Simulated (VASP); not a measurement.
# InP (F-43m) in VASP: a series of runs

InP is run at these levels: PBEsol; tasks: elastic constants.

Program: VASP 6.6.1. These are calculated values, not measurements. Logs are shortened: lines on timing, memory, paths and dates and some standing lists are left out, and cuts for length are marked.

**1. The cell of the first run**

The structure is cubic, space group F-43m (No. 216). Conventional cell: a = 5.824 Å, b = 5.824 Å, c = 5.824 Å, α = 90.00°, β = 90.00°, γ = 90.00°. In (site symmetry -43m) has 4 P at 2.52 Å within 3.3 Å. P (site symmetry -43m) has 4 In at 2.52 Å within 3.3 Å.

**2. Elastic constants, PBEsol**

The input, INCAR:

```
PREC     = Accurate       # precision mode
ENCUT    = 600            # plane-wave cutoff, eV
EDIFF    = 1E-8           # SCF threshold, eV
ISMEAR   = 0              # smearing method
SIGMA    = 0.01           # smearing width, eV
LREAL    = F              # projectors in reciprocal space
LASPH    = T              # aspherical terms in the spheres
NELM     = 80             # most SCF steps
ALGO     = Normal         # electronic algorithm
ISIF     = 3              # what is computed and relaxed
LWAVE    = F              # write WAVECAR
LCHARG   = F              # write CHGCAR
GGA      = PS             # functional
IBRION   = 6              # ionic algorithm
NFREE    = 2            
POTIM    = 0.015          # step
NSW      = 1              # ionic steps
```

The input, KPOINTS:

```
Automatic mesh
0
Gamma
  6 6 6
```

The input, POSCAR:

```
InP
1.0
    0.0000000000      2.9121682883      2.9121682883
    2.9121682883      0.0000000000      2.9121682883
    2.9121682883      2.9121682883      0.0000000000
In P
1 1
Direct
    0.0000000000      0.0000000000      0.0000000000
    0.7500000000      0.7500000000      0.7500000000
```

Potentials or basis: VASP PAW PBE potentials, release 64 (In_d, P).

On the command line:

```bash
$ cat potpaw_PBE.64/In_d/POTCAR potpaw_PBE.64/P/POTCAR > POTCAR
$ mpirun -np 1 vasp_std > vasp.out
```

OUTCAR:

```text
PREC = Accurate
   ENCUT = 600
   EDIFF = 1E-8
   ISMEAR = 0
   LREAL = F
   LASPH = T
   NELM = 80
   ISIF = 3
   GGA = PS
   IBRION = 6
   NFREE = 2
   POTIM = 0.015
   NSW = 1

 ion  position               nearest neighbor table
   1  0.000  0.000  0.000-   2 2.52   2 2.52   2 2.52   2 2.52
   2  0.750  0.750  0.750-   1 2.52   1 2.52   1 2.52   1 2.52

  LATTYP: Found a face centered cubic cell.
 ALAT       =     5.8243365766

  Lattice vectors:

 A1 = (   0.0000000000,   2.9121682883,   2.9121682883)
 A2 = (   2.9121682883,   0.0000000000,   2.9121682883)
 A3 = (   2.9121682883,   2.9121682883,   0.0000000000)

Analysis of symmetry for initial positions (statically):
=====================================================================
 Subroutine PRICEL returns:
 Original cell was already a primitive cell.

 Routine SETGRP: Setting up the symmetry group for a
 face centered cubic supercell.

 Subroutine GETGRP returns: Found 24 space group operations
 (whereof 24 operations were pure point group operations)
 out of a pool of 48 trial point group operations.

The static configuration has the point symmetry T_d .

Analysis of symmetry for dynamics (positions and initial velocities):
=====================================================================
 Subroutine PRICEL returns:
 Original cell was already a primitive cell.

 Routine SETGRP: Setting up the symmetry group for a
 face centered cubic supercell.

 Subroutine GETGRP returns: Found 24 space group operations
 (whereof 24 operations were pure point group operations)
 out of a pool of 48 trial point group operations.

The dynamic configuration has the point symmetry T_d .

 Subroutine INISYM returns: Found 24 space group operations
 (whereof 24 operations are pure point group operations),
 and found     1 'primitive' translations

----------------------------------------------------------------------------------------

                                     Primitive cell

  volume of cell :      49.3946

  direct lattice vectors                    reciprocal lattice vectors
     0.000000000  2.912168288  2.912168288    -0.171693374  0.171693374  0.171693374
     2.912168288  0.000000000  2.912168288     0.171693374 -0.171693374  0.171693374
     2.912168288  2.912168288  0.000000000     0.171693374  0.171693374 -0.171693374

  length of vectors
     4.118427889  4.118427889  4.118427889     0.297381648  0.297381648  0.297381648

  position of ions in fractional coordinates (direct lattice)
     0.000000000  0.000000000  0.000000000
     0.750000000  0.750000000  0.750000000

  ion indices of the primitive-cell ions
   primitive index   ion index
                 1           1
                 2           2

----------------------------------------------------------------------------------------

 KPOINTS: Automatic mesh

Automatic generation of k-mesh.
 Grid dimensions read from file:
 generate k-points for:    6    6    6

 Generating k-lattice:

  Cartesian coordinates                     Fractional coordinates (reciprocal lattice)
    -0.028615562  0.028615562  0.028615562     0.166666667  0.000000000  0.000000000
     0.028615562 -0.028615562  0.028615562     0.000000000  0.166666667  0.000000000
     0.028615562  0.028615562 -0.028615562     0.000000000  0.000000000  0.166666667

  Length of vectors
     0.049563608  0.049563608  0.049563608

  Shift w.r.t. Gamma in fractional coordinates (k-lattice)
     0.000000000  0.000000000  0.000000000

 Subroutine IBZKPT returns following result:
 ===========================================

 Found     16 irreducible k-points:

 Following reciprocal coordinates:
            Coordinates               Weight
  0.000000  0.000000  0.000000      1.000000
  0.166667  0.000000  0.000000      8.000000
  0.333333  0.000000  0.000000      8.000000
  0.500000  0.000000  0.000000      4.000000
  0.166667  0.166667  0.000000      6.000000
  0.333333  0.166667  0.000000     24.000000
[... 8 lines left out ...]
 -0.333333  0.333333  0.166667     24.000000
 -0.333333  0.500000  0.166667     12.000000
[... 51 lines left out ...]
 Gauss-broadening in eV      SIGMA  =   0.01
  energy-cutoff  :      600.00
  volume of cell :       49.39
 maximum number of plane-waves:      1676
 NGX is ok and might be reduce to    36
   NGX = 17   NGY = 17   NGZ = 17

--------------------------------------- Ionic step        1  -------------------------------------------

 number of electron      18.0000001 magnetization

 Free energy of the ion-electron system (eV)
  ---------------------------------------------------
  ext. energy  EPLUGINS =         0.00000000
  ---------------------------------------------------
  free energy    TOTEN  =        -9.13479036 eV

  energy without entropy =       -9.13479036  energy(sigma->0) =       -9.13479036

------------------------ aborting loop because EDIFF is reached ----------------------------------------

  FORCE on cell =-STRESS in cart. coord.  units (eV):
  Direction    XX          YY          ZZ          XY          YZ          ZX
  --------------------------------------------------------------------------------------
  -------------------------------------------------------------------------------------
  Total        0.6126855      0.6126855      0.6126855      0.0000000      0.0000000      0.0000000
  in kB       19.8732463     19.8732463     19.8732463      0.0000000      0.0000000      0.0000000
  external PRESSURE =      19.8732463 kB  Pullay stress =       0.0000000 kB
[... 89 lines left out ...]
  FREE ENERGIE OF THE ION-ELECTRON SYSTEM (eV)
  ---------------------------------------------------
  free  energy   TOTEN  =        -9.1219838123 eV

  energy  without entropy=       -9.1219838123  energy(sigma->0) =       -9.12198381

[... ionic steps 4 to 14 ...]

--------------------------------------- Ionic step       15  -------------------------------------------

 number of electron      18.0000001 magnetization

------------------------ aborting loop because EDIFF is reached ----------------------------------------
[... 67 lines left out ...]
--------------------------------------- Ionic step       17  -------------------------------------------

 number of electron      18.0000001 magnetization

 Free energy of the ion-electron system (eV)
  ---------------------------------------------------
  ext. energy  EPLUGINS =         0.00000000
  ---------------------------------------------------
  free energy    TOTEN  =        -9.13384345 eV

  energy without entropy =       -9.13384345  energy(sigma->0) =       -9.13384345

 E-fermi :   5.4255     XC(G=0):  -9.5597

 val. band max:        5.3351965964   @ k =   0.0000   0.0000   0.0000
 cond. band min:       6.0208183355   @ k =   0.0000   0.0000   0.0000
 fundamental gap:      0.6856217392
 Fermi energy:         5.4255115343

 k-point     1 :       0.0000    0.0000    0.0000
  band No.  band energies     occupation
      1      -8.8951      2.00000
      2      -8.8914      2.00000
      3      -8.8871      2.00000
      4      -8.7270      2.00000
      5      -8.7270      2.00000
      6      -6.3733      2.00000
      7       5.2792      2.00000
      8       5.3081      2.00000
      9       5.3352      2.00000
     10       6.0208      0.00000
     11       9.3003      0.00000
     12       9.3164      0.00000
     13       9.3342      0.00000
[... 354 lines left out ...]
  band No.  band energies     occupation
      1      -9.0306      2.00000
      2      -8.8415      2.00000
      3      -8.8258      2.00000
      4      -8.7327      2.00000
      5      -8.7086      2.00000
      6      -4.4315      2.00000
      7      -0.3425      2.00000
      8       3.0319      2.00000
      9       3.8760      2.00000
     10       7.8640      0.00000
     11       9.6416      0.00000
     12      10.9508      0.00000
     13      11.8703      0.00000

 [... further k-points ...]

------------------------ aborting loop because EDIFF is reached ----------------------------------------

  FORCE on cell =-STRESS in cart. coord.  units (eV):
  Direction    XX          YY          ZZ          XY          YZ          ZX
  --------------------------------------------------------------------------------------
  -------------------------------------------------------------------------------------
  Total        0.6126546      0.6154423      0.6154423      0.0000000     -0.1339430      0.0000000
  in kB       19.8722430     19.9626641     19.9626641      0.0000000     -4.3446146      0.0000000
  external PRESSURE =      19.9325237 kB  Pullay stress =       0.0000000 kB
[... 17 lines left out ...]
  FREE ENERGIE OF THE ION-ELECTRON SYSTEM (eV)
  ---------------------------------------------------
  free  energy   TOTEN  =        -9.1338434511 eV

  energy  without entropy=       -9.1338434511  energy(sigma->0) =       -9.13384345

 INTERNAL STRAIN TENSORS FROM STRAINED CELLS
 ============================================

 INTERNAL STRAIN TENSOR FOR ION    1 for displacements in x,y,z  (eV/Angst):
          X           Y           Z          XY          YZ          ZX
  --------------------------------------------------------------------------------
  x     0.00000     0.00000    -0.00000    -0.00000    -8.94117     0.00000
  y    -0.00000     0.00000    -0.00000    -0.00000     0.00000    -8.94186
  z    -0.00000     0.00000    -0.00000    -8.94171    -0.00000     0.00000

 INTERNAL STRAIN TENSORS FROM DISPLACED ATOMS
 ============================================

 INTERNAL STRAIN TENSOR FOR ION    1 for displacements in x,y,z  (eV/Angst):
          X           Y           Z          XY          YZ          ZX
  --------------------------------------------------------------------------------
  x    -0.00000    -0.00000    -0.00000     0.00000    -8.93788     0.00000
  y    -0.00000     0.00000    -0.00000     0.00000     0.00000    -8.93788
  z    -0.00000    -0.00000    -0.00000    -8.93788     0.00000     0.00000

 INTERNAL STRAIN TENSOR FOR ION    2 for displacements in x,y,z  (eV/Angst):
          X           Y           Z          XY          YZ          ZX
  --------------------------------------------------------------------------------
  x    -0.00000    -0.00000    -0.00000     0.00000     8.93324     0.00000
  y     0.00000     0.00000     0.00000     0.00000     0.00000     8.93324
  z    -0.00000    -0.00000    -0.00000     8.93324     0.00000     0.00000

 Eigenvectors and eigenvalues of the dynamical matrix
 ----------------------------------------------------

   1 f  =    9.182730 THz    57.696795 2PiTHz  306.302907 cm-1    37.976703 meV
             X         Y         Z           dx          dy          dz
      0.000000  0.000000  0.000000    -0.460965    0.000000    0.000000
      4.368252  4.368252  4.368252     0.887418    0.000000    0.000000
[... 21 lines left out ...]
   6 f/i=    0.000426 THz     0.002679 2PiTHz    0.014224 cm-1     0.001763 meV
             X         Y         Z           dx          dy          dz
      0.000000  0.000000  0.000000    -0.887418    0.000000    0.000000
      4.368252  4.368252  4.368252    -0.460965    0.000000    0.000000

--------------------------------------------------------------------------------------------------------

 ELASTIC MODULI CONTR FROM IONIC RELAXATION (kBar)
 Direction    XX          YY          ZZ          XY          YZ          ZX
 --------------------------------------------------------------------------------
 XX          -0.0000     -0.0000     -0.0000     -0.0000     -0.0000     -0.0000
 YY          -0.0000     -0.0000     -0.0000     -0.0000     -0.0000      0.0000
 ZZ          -0.0000     -0.0000     -0.0000     -0.0000     -0.0000     -0.0000
 XY          -0.0000     -0.0000     -0.0000   -307.7011      0.0000     -0.0000
 YZ          -0.0000     -0.0000     -0.0000      0.0000   -307.7011     -0.0000
 ZX          -0.0000      0.0000     -0.0000     -0.0000     -0.0000   -307.7011
 --------------------------------------------------------------------------------

 TOTAL ELASTIC MODULI (kBar)
 Direction    XX          YY          ZZ          XY          YZ          ZX
 --------------------------------------------------------------------------------
 XX        1015.6928    602.6805    602.6805      0.0000      0.0000     -0.0000
 YY         602.6805   1015.6928    602.6805     -0.0000     -0.0000     -0.0000
 ZZ         602.6805    602.6805   1015.6928      0.0000     -0.0000     -0.0000
 XY           0.0000     -0.0000      0.0000    440.1980      0.0000     -0.0000
 YZ           0.0000     -0.0000     -0.0000      0.0000    440.1980     -0.0000
 ZX          -0.0000     -0.0000     -0.0000     -0.0000     -0.0000    440.1980
 --------------------------------------------------------------------------------
```

Run time: 12 min. Hardware: 1 thread of Intel Xeon 8259CL, shared host; peak memory 0.28 GiB.

Results:

- Elastic constants C11, C12, C44: 104, 62, 44 GPa
- Voigt bulk modulus: 76 GPa
- Highest phonon frequency at Γ, LO-TO splitting left out: 306 cm⁻¹

Phonon frequencies in cm⁻¹ (negative: imaginary):
```csv
q point,frequencies
"(0.000, 0.000, 0.000)",0 0 0 306 306 306
```

Elastic tensor in Voigt notation (GPa, in the Cartesian axes of the cell as first typed):
```
104  62  62   0   0   0
 62 104  62   0   0   0
 62  62 104   0   0   0
  0   0   0  44   0   0
  0   0   0   0  44   0
  0   0   0   0   0  44
```

Clamped-ion elastic tensor (GPa):
```
104  62  62   0   0   0
 62 104  62   0   0   0
 62  62 104   0   0   0
  0   0   0  75   0   0
  0   0   0   0  75   0
  0   0   0   0   0  75
```

On the elastic constants: the cell is under a pressure of 2.0 GPa, the mean of the first three numbers on the first "in kB" line of OUTCAR. By the convention of its IBRION = 6 tables, VASP leaves the pressure out of the nine constants of the upper-left block (C11, C12, …, C33). The slopes of stress against strain, which give the moduli and decide stability, include it. So 2.0 GPa was added to those nine, and the others, such as C44, are unchanged. That makes C11 104 GPa in place of 102, and the Voigt bulk modulus 76 GPa in place of 74. The table in the OUTCAR excerpt is as VASP printed it.

Caveat: the cell is under stress, which shifts elastic constants; the PAW data sets were made with another functional, which shifts forces and pressure a little; spin-orbit coupling is left out, which moves the levels of the heavy elements.

**3. Elastic constants, PBEsol**

This run uses another cell than the first one, of 25.03 Å³/atom.

The input, INCAR:

```
SYSTEM = InP
PREC = Accurate ; ENCUT = 600
EDIFF = 1E-8 ; ISMEAR = 0
SIGMA = 0.01 ; LREAL = .FALSE.
LASPH = .TRUE. ; NELM = 60
ALGO = Normal ; ISIF = 3
LWAVE = .FALSE. ; LCHARG = .FALSE.
GGA = PS ; NBANDS = 16
IBRION = 6 ; NFREE = 2
POTIM = 0.015 ; NSW = 1
```

The input, KPOINTS:

```
Automatic mesh
0
G
  6 6 6
  0 0 0
```

The input, POSCAR:

```
InP
1.0
    0.0000000000      2.9250648372      2.9250648372
    2.9250648372      0.0000000000      2.9250648372
    2.9250648372      2.9250648372      0.0000000000
In P
1 1
Direct
    0.0000000000      0.0000000000      0.0000000000
    0.7500000000      0.7500000000      0.7500000000
```

Potentials or basis: VASP PAW PBE potentials, release 64 (In_d, P).

On the command line:

```bash
$ cat potpaw_PBE.64/In_d/POTCAR potpaw_PBE.64/P/POTCAR > POTCAR
$ mpirun -np 1 vasp_std > vasp.out
```

Wall time 14 min (1 thread of Intel Xeon 8259CL, shared host); peak memory 0.29 GiB.

It converged, with:

- Elastic constants C11, C12, C44: 100, 58, 44 GPa
- Voigt bulk modulus: 72 GPa
- Highest phonon frequency at Γ, LO-TO splitting left out: 301 cm⁻¹

Phonon frequencies in cm⁻¹ (negative: imaginary):
```
              q point        frequencies
(0.000, 0.000, 0.000)  0 0 0 301 301 301
```

Elastic tensor in Voigt notation (GPa, in the Cartesian axes of the cell as first typed):
```
100  58  58   0   0   0
 58 100  58   0   0   0
 58  58 100   0   0   0
  0   0   0  44   0   0
  0   0   0   0  44   0
  0   0   0   0   0  44
```

Clamped-ion elastic tensor (GPa):
```
100  58  58   0   0   0
 58 100  58   0   0   0
 58  58 100   0   0   0
  0   0   0  71   0   0
  0   0   0   0  71   0
  0   0   0   0   0  71
```

On the elastic constants: here the cell is under a pressure of 1.0 GPa, so 1.0 GPa was added to the nine constants of the upper-left block (C11, C12, …, C33). That makes C11 100 GPa in place of 99, and the Voigt bulk modulus 72 GPa in place of 71.

Caveat: the cell is under stress, which shifts elastic constants; the PAW data sets were made with another functional, which shifts forces and pressure a little; spin-orbit coupling is left out, which moves the levels of the heavy elements.
